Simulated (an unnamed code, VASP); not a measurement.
## One calculation of SiS2, two programs

```
CELL_PARAMETERS angstrom
0.00000 2.94697 2.94697
2.94697 0.00000 2.94697
2.94697 2.94697 0.00000
ATOMIC_POSITIONS crystal
Si 0.00000 0.00000 0.00000
S 0.25000 0.25000 0.25000
S 0.75000 0.75000 0.75000
```

Alike in both runs: task single point; functional HSE06; k mesh 4 × 4 × 4; occupations fermi-dirac, width 0.02 eV; no spin polarisation.

|  | VASP | unnamed code |
| --- | --- | --- |
| version | VASP 6.6.1 | unnamed code |
| potentials or method | VASP PAW PBE potentials, release 64 (Si, S) | plane waves, PAW |
| plane-wave cutoff (eV) | 400 | 420 |
| valence electrons in the cell | 16 | 16 |

|  | VASP | unnamed code | unnamed code less VASP |
| --- | --- | --- | --- |
| pressure (GPa) | -1.3 | -0.9 | +0.32 |

With one functional, cell and mesh, what is left measures potentials, basis and numerics. The unnamed code's warnings: filled band counts differ across k points, stress exchange threshold loose, stress scf threshold loose.

The k mesh is coarse, so the values compare programs but aren't converged.

How long it took:

- unnamed code: 7.5 s of wall time on 4 threads of an Arm Neoverse N1, started by `dft run input.yaml --threads 4 --pin off --max-ram 3686MiB --backend cpu --events-out ev --progress --plain --runs-dir out`.

Each time is that of a single run on a host shared with other jobs, which can slow it. A run may also have computed things that aren't shown. The unnamed code was a development build. These times show the scale of the cost.
